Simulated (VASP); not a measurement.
**Pb: single point with PBE**

Crystal: Pb.

```
CELL_PARAMETERS angstrom
0.00000 2.46500 2.46500
2.46500 0.00000 2.46500
2.46500 2.46500 0.00000
ATOMIC_POSITIONS crystal
Pb 0.00000 0.00000 0.00000
```

```
Program                : VASP 6.6.1
Task                   : single point
Functional             : PBE
Potentials or basis    : VASP PAW PBE potentials, release 64 (Pb_d)
Cutoff                 : 500 eV
k mesh                 : 6 × 6 × 6
Occupations            : gaussian, width 0.1 eV
Spin                   : no spin polarisation
Dipole correction      : no
Further INCAR settings : ALGO = Normal; EDIFF = 1e-06; NBANDS = 13
```

```json
{
  "Pressure": "3.9 GPa",
  "Band gap on the k mesh": "zero (bands 7 and 8 overlap by 9.09 eV)"
}
```

Levels at points of the mesh, in eV from the Fermi level:
```tsv
k point	band 5	band 6	band 7	band 8	band 9	band 10
(0.00, 0.00, 0.00)	-17.07	-11.98	7.37	7.37	7.37	9.62
(0.50, 0.00, 0.00)	-16.93	-8.28	-4.41	5.50	5.50	9.10
(0.50, 0.50, 0.00)	-16.89	-6.84	-3.47	1.92	1.92	5.28
```

Wall time 11 s on 1 thread of Intel Xeon 8259CL, with other jobs on the host, peak memory 0.15 GiB.

Caveat: the k points lie up to 0.37 Å⁻¹ apart, too coarse for converged energies and pressures of a metal; spin-orbit coupling is left out, which moves the levels of the heavy elements.
